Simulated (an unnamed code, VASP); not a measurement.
## Al: VASP beside the unnamed code

```
Al
1.0
    -1.52400    1.60751    1.60751
     1.60751   -1.52400    1.60751
     1.60751    1.60751   -1.52400
Al
1
Direct
  0.00000 0.00000 0.00000
```

Alike in both runs: task single point; functional PBEsol; k mesh 28 × 28 × 28; occupations gaussian, width 0.15 eV; no spin polarisation.

|  | VASP | unnamed code |
| --- | --- | --- |
| version | VASP 6.6.1 | unnamed code |
| potentials or method | VASP PAW PBE potentials, release 64 (Al) | scalar-relativistic, plane waves, PAW |
| plane-wave cutoff (eV) | 520 | 420 |
| valence electrons in the cell | 3 | 3 |

|  | VASP | unnamed code | unnamed code less VASP |
| --- | --- | --- | --- |
| gap on the k mesh at the Fermi level (eV) | none | none | - |
| pressure (GPa) | 0.6 | 0.6 | -0.07 |
| traceless stress, the component that is largest in VASP (GPa) | -1.95 | -1.94 | +0.013 |

VASP's potentials were made for PBE, not for PBEsol. A gap of «none» marks a metal or a gap that the smearing closes.

Cost of the runs:

|  | VASP | unnamed code |
| --- | --- | --- |
| wall time | not given | 12 s |
| run on | 1 core | 1 thread |
| processor | Intel Xeon Platinum 8259CL (Skylake/Cascade Lake) | Arm Neoverse V1 |
| launch command | `mpirun -np 1 vasp_std > vasp.out` | `dft run input.yaml --threads 1 --pin off --max-ram 2560MiB --backend cpu --events-out ev --progress --plain --runs-dir out` |

Each time is that of a single run on a shared host, so it is rough. A time includes anything else that the run computed. The unnamed code was a development build. These times show the scale of the cost.
